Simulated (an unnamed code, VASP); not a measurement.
**Two plane-wave programs on Bi**

The input INCAR:

```
SYSTEM = Bi
ALGO     = Normal         ! electronic algorithm
DIPOL    = 0.5 0.5 0.500
EDIFF    = 1E-7           ! SCF threshold, eV
ENCUT    = 520            ! plane-wave cutoff, eV
GGA      = PE             ! functional
IDIPOL   = 3            
ISIF     = 2              ! what is computed and relaxed
ISMEAR   = 0              ! smearing method
LASPH    = .TRUE.         ! aspherical terms in the spheres
LCHARG   = .TRUE.         ! write CHGCAR
LDIPOL   = .TRUE.       
LELF     = .TRUE.         ! ELF
LREAL    = .FALSE.        ! projectors in reciprocal space
LVACPOTAV= .TRUE.       
LVHAR    = .TRUE.       
LWAVE    = .FALSE.        ! write WAVECAR
NBANDS   = 22             ! bands
NELM     = 100            ! most SCF steps
PREC     = Accurate       ! precision mode
SIGMA    = 0.02           ! smearing width, eV
```

KPOINTS

```
k-points
0
G
  9 9 1
  0 0 0
```

Contents of POSCAR:

```
Bi
1.0
    4.1400000000      0.0000000000      0.0000000000
   -2.0700000000      3.5853451717      0.0000000000
    0.0000000000      0.0000000000     28.0000000000
Bi
2
Direct
    0.3333333333      0.6666666667      0.5131964286
    0.6666666667      0.3333333333      0.4868035714
```

Input for the unnamed code:

```yaml
crystal:
  lattice:
    - [4.14, 0.0, 0.0]
    - [-2.07, 3.5853451717, 0.0]
    - [0.0, 0.0, 28.0]
  atoms:
    - { symbol: Bi, position: [0.3333333333, 0.6666666667, 0.5131964286] }
    - { symbol: Bi, position: [0.6666666667, 0.3333333333, 0.4868035714] }
  periodic: [true, true, false]
basis:
  ecutwfc: 420
kpoints:
  mp_grid: { grid: [9, 9, 1] }
hamiltonian:
  xc: pbe
scf:
  occupations: { method: gaussian, width: 0.02 }
output:
  forces: true
  stress: true
  eigenvalues: true
```

Alike in both runs: task single point; functional PBE; k mesh 9 × 9 × 1; occupations gaussian, width 0.02 eV; no spin polarisation.

```csv
,VASP,unnamed code
version,VASP 6.6.1,unnamed code
potentials or method,"VASP PAW PBE potentials, release 64 (Bi_d), cutoff 520 eV","scalar-relativistic, plane waves, PAW"
valence electrons in the cell,30,30
```

```csv
,VASP,unnamed code,unnamed code less VASP
rms of the force components (eV/Å),4.018,4.039,+0.0204
"work function, face that differs most (eV)",3.53,3.54,+0.007
```

Atom by atom the forces differ by 0.020 eV/Å (rms over components).

Neither program's run includes spin-orbit coupling.

Run times:

- unnamed code: 3.7 s of wall time on 1 thread of an Intel Xeon 6975P-C (Granite Rapids), started by `dft run input.yaml --threads 1 --pin off --max-ram 3072MiB --backend cpu --events-out ev --progress --plain --runs-dir out`.

Each run was timed once on a shared host, so it is rough. A run may also have computed things that aren't shown. The unnamed code was a development build.
